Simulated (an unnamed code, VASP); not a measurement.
## Two plane-wave programs on PC

```
P C
1.0
     2.67725    0.00000    0.00000
     0.00000    2.67725    0.00000
     0.00000    0.00000    2.67068
P C
1 1
Direct
  0.00000 0.00000 0.00000
  0.50000 0.50000 0.50000
```

Change from the starting cell: species swapped into the MgIn type (P4/mmm, No. 123).

Alike in both runs: functional PBE; k mesh 7 × 7 × 5; occupations gaussian, width 0.2 eV; no spin polarisation.

The unnamed code relaxed the structure, and its values are those at the end. VASP's run is a single point on that final structure, the one shown.

|  | VASP | unnamed code |
| --- | --- | --- |
| version | VASP 6.6.1 | unnamed code |
| potentials or method | VASP PAW PBE potentials, release 64 (P, C), cutoff 600 eV | scalar-relativistic, plane waves, PAW |
| valence electrons in the cell | 9 | 9 |

```csv
,VASP,unnamed code,unnamed code less VASP
gap on the k mesh at the Fermi level (eV),none,none,-
pressure (GPa),-0.6,-0.4,+0.24
```

A gap of «none» marks a metal or a gap that the smearing closes. With one functional, cell and mesh, what is left measures potentials, basis and numerics.

The k mesh is coarse, so the values compare programs but aren't converged.

Run times:

|  | unnamed code | VASP |
| --- | --- | --- |
| wall time | 6.2 s | not given |
| run on | 1 thread | 1 core |
| processor | Intel Xeon 6975P-C (Granite Rapids) | Intel Xeon 6975P-C (Granite Rapids) |
| launch command | `dft run input.yaml --threads 1 --pin off --max-ram 2560MiB --backend cpu --events-out ev --progress --plain --runs-dir out` | `mpirun -np 1 vasp_std > vasp.out` |

Each run was timed once on a shared host, so it is rough. The unnamed code's time covers its whole relaxation, of 14 steps. The unnamed code was a development build.
